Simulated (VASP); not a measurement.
Set up this calculation in VASP 6.6.1, as the native input.

| Quantity | Value |
| --- | --- |
| Task | single point |
| Functional | PBE |
| Potentials or basis | VASP PAW PBE potentials, release 64 (Ti_sv, In_d) |
| Cutoff | 500 eV |
| k mesh | 4 × 4 × 4 |
| Occupations | gaussian, width 0.1 eV |
| Spin | collinear spin |
| Starting moments | [1.0, 0.0, 0.0] μB |
| Dipole correction | no |
| Further INCAR settings | ALGO = Normal; EDIFF = 1e-06; NBANDS = 30 |

The structure of TiIn2 lies in POSCAR:

```
TiIn2
1.0
    0.0000000000      3.3353189219      3.3353189219
    3.3353189219      0.0000000000      3.3353189219
    3.3353189219      3.3353189219      0.0000000000
Ti In
1 2
Direct
    0.5000000000      0.5000000000      0.5000000000
    0.2500000000      0.2500000000      0.2500000000
    0.7500000000      0.7500000000      0.7500000000
```

The cell was generated, and may not be a known phase.

One way to write it, as run:

INCAR

```
PREC = Accurate
ENCUT = 500
EDIFF = 1E-6
ISMEAR = 0
SIGMA = 0.1
LREAL = False
LASPH = True
NELM = 200
ALGO = Normal
ISIF = 2
LWAVE = False
LCHARG = False
ISPIN = 2
MAGMOM = 1 0 0
LORBIT = 11
LMAXMIX = 4
GGA = PE
NBANDS = 30
GGA_COMPAT = False
```

KPOINTS

```
regular mesh
0
Gamma
  4 4 4
```

Potentials or basis: VASP PAW PBE potentials, release 64 (Ti_sv, In_d).

The run is started by

```sh
$ cat potpaw_PBE.64/Ti_sv/POTCAR potpaw_PBE.64/In_d/POTCAR > POTCAR
$ mpirun -np 1 vasp_std > vasp.out
```

It gave:

* Pressure: -0.1 GPa
* Band gap on the k mesh: zero (filled and empty bands overlap)
* Net moment: 0.00 μB per cell
* Valence electrons inside the program's atomic spheres: Ti 10.18; In 11.47

Caveat: the k points lie up to 0.41 Å⁻¹ apart, too coarse for converged energies and pressures of a metal; spin-orbit coupling is left out, which moves the levels of the heavy elements.

It took 2.1 min on 1 thread of Intel Xeon 8259CL (shared host), peak memory 0.24 GiB.
